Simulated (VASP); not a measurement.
Crystal: Rb2BrCl.

```
CELL_PARAMETERS angstrom
2.39044 1.38012 7.82054
-2.39044 1.38012 7.82054
0.00000 -2.76024 7.82054
ATOMIC_POSITIONS crystal
Cl 0.00000 0.00000 0.00000
Br 0.50000 0.50000 0.50000
Rb 0.25399 0.25399 0.25399
Rb 0.74601 0.74601 0.74601
```

Base run:

```yaml
Program: VASP 6.6.1
Functional: r2SCAN
Potentials_or_basis: VASP PAW PBE potentials, release 64 (Cl, Br, Rb_sv)
Cutoff: 520 eV
k_mesh: 6 × 6 × 6
Occupations: gaussian, width 0.01 eV
Spin: no spin polarisation
```

Its results: band gap on the k mesh 5.03 eV; pressure 0.0 GPa.

Task: The run is repeated on the same cell with these changes: functional from r2SCAN to PBE; further incar settings from ALGO = Normal; EDIFF = 1e-07; NBANDS = 24 to ALGO = Normal; EDIFF = 1e-06; NBANDS = 24. What comes out?

Result: Band gap on the k mesh 4.44 eV; pressure 0.6 GPa.

Caveats: the PAW data sets were made with another functional, which shifts forces and pressure a little (at least some runs).

A k mesh can miss the band edges.

Wall time of the runs with 4 atoms in the input: PBE single point, 4.8 min; r2SCAN single point, 21 min. They ran on one MPI rank of Intel Xeon Platinum 8488C (Sapphire Rapids). The times give a sense of scale, and aren't a controlled comparison. The hosts were shared with other jobs, which can slow a run.
